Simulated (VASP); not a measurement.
# MgB2 (P6/mmm) in VASP: a series of runs

MgB2 is run at these levels: LDA; tasks: electric field gradients.

Everything below comes from runs of VASP 6.6.1. Logs are shortened: lines on timing, memory, paths and dates and some standing lists are left out, and cuts for length are marked.

## 1. The cell of the first run

The structure is hexagonal, space group P6/mmm (No. 191). The conventional cell has a = 3.023 Å, b = 3.023 Å, c = 3.523 Å, α = 90.00°, β = 90.00°, γ = 120.00°. Mg (site symmetry 6/mmm) has 12 B at 2.48 Å and 6 Mg at 3.02 Å within 3.3 Å. Within 2.3 Å of B (site symmetry -6m2) lie 3 B at 1.75 Å.

## 2. Electric field gradients, LDA (equal xx and yy strain of -2 %)

File INCAR:

```
SYSTEM = MgB2
PREC     = Accurate       ! precision mode
ENCUT    = 520            ! plane-wave cutoff, eV
EDIFF    = 1E-8           ! SCF threshold, eV
ISMEAR   = -1             ! smearing method
SIGMA    = 0.05           ! smearing width, eV
LREAL    = .FALSE.        ! projectors in reciprocal space
LASPH    = .TRUE.         ! aspherical terms in the spheres
NELM     = 120            ! most SCF steps
ALGO     = Normal         ! electronic algorithm
ISIF     = 2              ! what is computed and relaxed
LWAVE    = .FALSE.        ! write WAVECAR
LCHARG   = .FALSE.        ! write CHGCAR
GGA      = CA             ! functional
LEFG     = .TRUE.       
NBANDS   = 11             ! bands
GGA_COMPAT= .FALSE.
```

File KPOINTS:

```
regular mesh
0
G
  15 15 12
  0 0 0
```

File POSCAR:

```
MgB2
1.0
    3.0233006914      0.0000000000      0.0000000000
   -1.5116503457      2.6182552021      0.0000000000
    0.0000000000      0.0000000000      3.5230000000
Mg B
1 2
Direct
    0.0000000000      0.0000000000      0.0000000000
    0.3333333333      0.6666666667      0.5000000000
    0.6666666667      0.3333333333      0.5000000000
```

Potentials or basis: VASP PAW LDA potentials, release 64 (Mg, B).

Launch:

```console
$ cat potpaw_LDA.64/Mg/POTCAR potpaw_LDA.64/B/POTCAR > POTCAR
$ mpirun -np 1 vasp_std > vasp.out
```

OUTCAR:

```text
SYSTEM = MgB2
   PREC = Accurate
   ENCUT = 520
   EDIFF = 1E-8
   ISMEAR = -1
   LREAL = .FALSE.
   LASPH = .TRUE.
   NELM = 120
   ISIF = 2
   GGA = CA

 ion  position               nearest neighbor table
   1  0.000  0.000  0.000-   2 2.48   3 2.48   2 2.48   3 2.48   3 2.48   3 2.48   2 2.48   2 2.48
                             3 2.48   3 2.48   2 2.48   2 2.48
   2  0.333  0.667  0.500-   3 1.75   3 1.75   3 1.75   1 2.48   1 2.48   1 2.48   1 2.48   1 2.48
                             1 2.48
   3  0.667  0.333  0.500-   2 1.75   2 1.75   2 1.75   1 2.48   1 2.48   1 2.48   1 2.48   1 2.48
                             1 2.48

  LATTYP: Found a hexagonal cell.
 ALAT       =     3.0233006914
 C/A-ratio  =     1.1652827025

  Lattice vectors:

 A1 = (   3.0233006914,   0.0000000000,   0.0000000000)
 A2 = (  -1.5116503457,   2.6182552021,   0.0000000000)
 A3 = (   0.0000000000,   0.0000000000,   3.5230000000)

Analysis of symmetry for initial positions (statically):
=====================================================================
 Subroutine PRICEL returns:
 Original cell was already a primitive cell.

 Routine SETGRP: Setting up the symmetry group for a
 hexagonal supercell.

 Subroutine GETGRP returns: Found 24 space group operations
 (whereof 24 operations were pure point group operations)
 out of a pool of 24 trial point group operations.

The static configuration has the point symmetry D_6h.

Analysis of symmetry for dynamics (positions and initial velocities):
=====================================================================
 Subroutine PRICEL returns:
 Original cell was already a primitive cell.

 Routine SETGRP: Setting up the symmetry group for a
 hexagonal supercell.

 Subroutine GETGRP returns: Found 24 space group operations
 (whereof 24 operations were pure point group operations)
 out of a pool of 24 trial point group operations.

The dynamic configuration has the point symmetry D_6h.

 Subroutine INISYM returns: Found 24 space group operations
 (whereof 24 operations are pure point group operations),
 and found     1 'primitive' translations

----------------------------------------------------------------------------------------

                                     Primitive cell

  volume of cell :      27.8873

  direct lattice vectors                    reciprocal lattice vectors
     3.023300691  0.000000000  0.000000000     0.330764321  0.190966870  0.000000000
    -1.511650346  2.618255202  0.000000000     0.000000000  0.381933739  0.000000000
     0.000000000  0.000000000  3.523000000     0.000000000  0.000000000  0.283848992

  length of vectors
     3.023300691  3.023300691  3.523000000     0.381933739  0.381933739  0.283848992

  position of ions in fractional coordinates (direct lattice)
     0.000000000  0.000000000  0.000000000
     0.333333333  0.666666667  0.500000000
     0.666666667  0.333333333  0.500000000

  ion indices of the primitive-cell ions
   primitive index   ion index
                 1           1
                 2           2
                 3           3

----------------------------------------------------------------------------------------

 KPOINTS: regular mesh

Automatic generation of k-mesh.
 Grid dimensions read from file:
 generate k-points for:   15   15   12

 Generating k-lattice:

  Cartesian coordinates                     Fractional coordinates (reciprocal lattice)
     0.022050955  0.012731125  0.000000000     0.066666667 -0.000000000  0.000000000
     0.000000000  0.025462249  0.000000000     0.000000000  0.066666667  0.000000000
     0.000000000  0.000000000  0.023654083     0.000000000  0.000000000  0.083333333

  Length of vectors
     0.025462249  0.025462249  0.023654083

  Shift w.r.t. Gamma in fractional coordinates (k-lattice)
[... 39 lines left out ...]
   ions per type =               1   2
   NGX,Y,Z   is equivalent  to a cutoff of  13.20, 13.20, 13.21 a.u.
   NGXF,Y,Z  is equivalent  to a cutoff of  26.39, 26.39, 26.43 a.u.
 SYSTEM =  MgB2
   PREC   = accura    normal or accurate (medium, high low for compatibility)
   ISTART =      0    job   : 0-new  1-cont  2-samecut
   ICHARG =      2    charge: 1-file 2-atom 10-const
   ISPIN  =      1    spin polarized calculation?
   LNONCOLLINEAR =      F non collinear calculations
   LSORBIT =      F    spin-orbit coupling
   LASPH  =      T    aspherical Exc in radial PAW
   ENCUT  =  520.0 eV  38.22 Ry    6.18 a.u.   5.62  5.62  6.55*2*pi/ulx,y,z
   NELM   =    120;   NELMIN=  2; NELMDL= -5     # of ELM steps
   EDIFF  = 0.1E-07   stopping-criterion for ELM
   LREAL  =      F    real-space projection
   EDIFFG = 0.1E-06   stopping-criterion for IOM
   NSW    =      0    number of steps for IOM
   IBRION =     -1    ionic relax: 0-MD 1-quasi-New 2-CG
   NFREE  =      0    steps in history (QN), initial steepest desc. (CG)
   ISIF   =      2    stress and relaxation
   ISYM   =      2    0-nonsym 1-usesym 2-fastsym
   POTIM  = 0.5000    time-step for ionic-motion
   TEBEG  =    0.0;   TEEND  =   0.0 temperature during run
   PSTRESS=    0.0 pullay stress
   NELECT =       8.0000    total number of electrons
   NUPDOWN=      -1.0000    fix difference up-down
   EMIN   =  10.00;   EMAX   =-10.00  energy-range for DOS
   EFERMI =   0.00;   METHOD = LEGACY
   ISMEAR =    -1;   SIGMA  =   0.05  broadening in eV -4-tet -1-fermi 0-gaus
   EFERMI_NEDOS =   21; number of points for ismear=-14 and -15
   IALGO  =     38    algorithm
   IMIX   =      4    mixing-type and parameters
     AMIX     =   0.40;   BMIX     =  1.00
     AMIX_MAG =   1.60;   BMIX_MAG =  1.00
  volume/ion in A,a.u.               =       9.30        62.73
  Fermi-wavevector in a.u.,A,eV,Ry     =   1.079699  2.040336 15.861001  1.165751
  Thomas-Fermi vector in A             =   2.215671
   LORBIT       =      0    0 simple, 1 ext, 2 COOP (PROOUT), +10 PAW based schemes
   GGA     = CA    functional components
   LHFCALC =     F    Hartree Fock is set to
   AEXX    =    0.0000 exact exchange contribution
   IVDW    =     0    specifies the selected vdW correction
   LEPSILON=     F    determine dielectric tensor
   LRPA    =     F    only Hartree local field effects (RPA)
 non-spin polarized calculation
  energy-cutoff  :      520.00
  volume of cell :       27.89
 maximum number of plane-waves:       775
 NGX is ok and might be reduce to    24

 number of electron       8.0000000 magnetization

 Free energy of the ion-electron system (eV)
  ---------------------------------------------------
  ext. energy  EPLUGINS =         0.00000000
  ---------------------------------------------------
  free energy    TOTEN  =       -17.28021339 eV

  energy without entropy =      -17.27522123  energy(sigma->0) =      -17.27771731

 E-fermi :   5.5187     XC(G=0): -11.2487

 val. band max:        5.4908220393   @ k =   0.4667  -0.0000   0.0000
 cond. band min:       5.5499121103   @ k =   0.3333   0.2000   0.3333
 fundamental gap:      0.0590900709
 Fermi energy:         5.5186878313

 k-point     1 :       0.0000    0.0000    0.0000
  band No.  band energies     occupation
      1      -7.0293      2.00000
      2       2.2948      2.00000
      3       5.9967      0.00014
      4       5.9967      0.00014
      5       6.9272      0.00000
      6      12.1708      0.00000
      7      12.1708      0.00000
      8      14.5135      0.00000
      9      15.8166      0.00000
     10      18.7406      0.00000
     11      21.8073      0.00000
[... 309 lines left out ...]
 k-point    24 :       0.4000    0.2000    0.0000
  band No.  band energies     occupation
      1      -2.4948      2.00000
      2      -1.9220      2.00000
      3       1.0875      2.00000
      4       6.1906      0.00000
      5       8.2119      0.00000
      6      11.0658      0.00000
      7      11.4848      0.00000
      8      13.8566      0.00000
      9      15.0500      0.00000
     10      17.6165      0.00000
     11      19.9578      0.00000

 [... further k-points ...]
[... 5 lines left out ...]
  --------------------------------------------------------------------------------------
  -------------------------------------------------------------------------------------
  Total        0.1331713      0.1331713     -0.9766758      0.0000000     -0.0000000      0.0000000
  in kB        7.6509490      7.6509490    -56.1119092      0.0000000     -0.0000000      0.0000000
  external PRESSURE =     -13.6033371 kB  Pullay stress =       0.0000000 kB

 VOLUME and BASIS-vectors are now :
 -----------------------------------------------------------------------------
  energy-cutoff  :      520.00
  volume of cell :       27.89
      direct lattice vectors                 reciprocal lattice vectors
     3.023300691  0.000000000  0.000000000     0.330764321  0.190966870  0.000000000
    -1.511650346  2.618255202  0.000000000     0.000000000  0.381933739  0.000000000
     0.000000000  0.000000000  3.523000000     0.000000000  0.000000000  0.283848992

 POSITION                                       TOTAL-FORCE (eV/Angst)
 -----------------------------------------------------------------------------------
      0.00000      0.00000      0.00000        -0.000000      0.000000      0.000000
     -0.00000      1.74550      1.76150        -0.000000     -0.000000     -0.000000
      1.51165      0.87275      1.76150         0.000000      0.000000      0.000000
 -----------------------------------------------------------------------------------
    total drift:                                0.000000     -0.000000      0.000000

  FREE ENERGIE OF THE ION-ELECTRON SYSTEM (eV)
  ---------------------------------------------------
  free  energy   TOTEN  =       -17.2802133920 eV

  energy  without entropy=      -17.2752212304  energy(sigma->0) =      -17.27771731

 Electric field gradients (V/A^2)
---------------------------------------------------------------------
 ion       V_xx      V_yy      V_zz      V_xy      V_xz      V_yz
---------------------------------------------------------------------
   1       0.227     0.227    -0.454     0.000    -0.000    -0.000
   2     -10.138   -10.138    20.276    -0.000     0.000     0.000
   3     -10.138   -10.138    20.276    -0.000     0.000     0.000
---------------------------------------------------------------------

 Electric field gradients after diagonalization (V/A^2)
 (convention: |V_zz| > |V_xx| > |V_yy|)
----------------------------------------------------------------------
 ion       V_xx      V_yy      V_zz     asymmetry (V_yy - V_xx)/ V_zz
----------------------------------------------------------------------
   1       0.227     0.227    -0.454       0.000
   2     -10.138   -10.138    20.276       0.000
   3     -10.138   -10.138    20.276       0.000
----------------------------------------------------------------------

           NMR quadrupolar parameters

 Cq : quadrupolar parameter    Cq=e*Q*V_zz/h
 eta: asymmetry parameters     (V_yy - V_xx)/ V_zz
 Q  : nuclear electric quadrupole moment in mb (millibarn)
----------------------------------------------------------------------
 ion       Cq(MHz)       eta       Q (mb)
----------------------------------------------------------------------
   1      -0.001       0.000       1.000
   2       0.049       0.000       1.000
   3       0.049       0.000       1.000
----------------------------------------------------------------------
```

Wall time 52 s (1 thread of Intel Xeon 8481C, shared host); peak memory 0.18 GiB.

Results:

```yaml
Free_energy: -17.2802 eV
Pressure: -1.4 GPa
Band_gap_on_the_k_mesh: zero (bands 4 and 5 overlap by 3.77 eV)
Largest_electric_field_gradient_by_atom: Mg -0.5; B +20.3 V/Å²
```

Stress tensor (GPa, compression positive):
```
 0.77  0.00  0.00
 0.00  0.77  0.00
 0.00  0.00 -5.61
```

Levels at points of the mesh, in eV from the Fermi level:
```csv
k point,band 1,band 2,band 3,band 4,band 5,band 6,band 7,band 8
"(0.00, 0.00, 0.00)",-12.55,-3.22,0.48,0.48,1.41,6.65,6.65,8.99
"(0.00, 0.00, 0.50)",-11.25,-7.68,0.83,0.83,6.94,6.94,8.37,9.61
```

Electric field gradients, principal values (V/Å²):
| atom | least | middle | greatest (by size) |
| --- | --- | --- | --- |
| 1 Mg | 0.227 | 0.227 | -0.454 |
| 2 B | -10.138 | -10.138 | 20.276 |
| 3 B | -10.138 | -10.138 | 20.276 |

Caveat: the cell differs from its parent crystal (equal xx and yy strain of -2 %); the stress differs along the axes, from -6 to 1 GPa; without QUAD_EFG the Cq values of the log hold for a quadrupole moment of 1 mb, not for the nuclei.

(Continued in part 2 of 2.)

The gap in the log of VASP goes by the Fermi energy; the results here count the filled bands.